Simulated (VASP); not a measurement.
A run of VASP 6.6.1:

Contents of POSCAR:

```
NbCu
1.0
    0.0000000000      2.3450900000      2.3450900000
    2.3450900000      0.0000000000      2.3450900000
    2.3450900000      2.3450900000      0.0000000000
Nb Cu
1 1
Direct
    0.5000000000      0.5000000000      0.5000000000
    0.0000000000      0.0000000000      0.0000000000
```

INCAR.step1

```
SYSTEM = NbCu
ALGO     = Normal         ! electronic algorithm
EDIFF    = 1E-5           ! SCF threshold, eV
ENCUT    = 660            ! plane-wave cutoff, eV
GGA      = PE             ! functional
GGA_COMPAT= .FALSE.      
ISMEAR   = 1              ! smearing method
LASPH    = .TRUE.         ! aspherical terms in the spheres
LCHARG   = .FALSE.        ! write CHGCAR
LREAL    = .FALSE.        ! projectors in reciprocal space
LWAVE    = .TRUE.         ! write WAVECAR
NBANDS   = 19             ! bands
NELM     = 120            ! most SCF steps
PREC     = Accurate       ! precision mode
SIGMA    = 0.031          ! smearing width, eV
```

File INCAR.step2:

```
SYSTEM = NbCu
ALGO     = Normal         ! electronic algorithm
EDIFF    = 1E-6           ! SCF threshold, eV
ENCUT    = 660            ! plane-wave cutoff, eV
GGA_COMPAT= .FALSE.      
ISIF     = 2              ! what is computed and relaxed
ISMEAR   = 1              ! smearing method
ISTART   = 1            
LASPH    = .TRUE.         ! aspherical terms in the spheres
LCHARG   = .TRUE.         ! write CHGCAR
LELF     = .TRUE.         ! ELF
LMIXTAU  = .TRUE.       
LREAL    = .FALSE.        ! projectors in reciprocal space
LVHAR    = .TRUE.       
LWAVE    = .FALSE.        ! write WAVECAR
METAGGA  = R2SCAN         ! meta-GGA
NBANDS   = 19             ! bands
NELM     = 120            ! most SCF steps
PREC     = Accurate       ! precision mode
SIGMA    = 0.031          ! smearing width, eV
```

KPOINTS

```
k-points
0
G
  9 9 9
  0 0 0
```

Potentials or basis: VASP PAW PBE potentials, release 64 (Nb_sv, Cu).

Launch:

```sh
$ cat potpaw_PBE.64/Nb_sv/POTCAR potpaw_PBE.64/Cu/POTCAR > POTCAR
$ cp INCAR.step1 INCAR
$ mpirun -np 1 vasp_std > vasp.out
$ cp INCAR.step2 INCAR
$ mpirun -np 1 vasp_std > vasp.out
```

Hardware: 1 thread of Intel Xeon 8481C, on a shared host.

Problem. How long does it take, and how much memory?

Solution. Run time: 2.4 min on 1 thread of Intel Xeon 8481C, on a shared host, peak memory 0.18 GiB. Counts: k points 35.
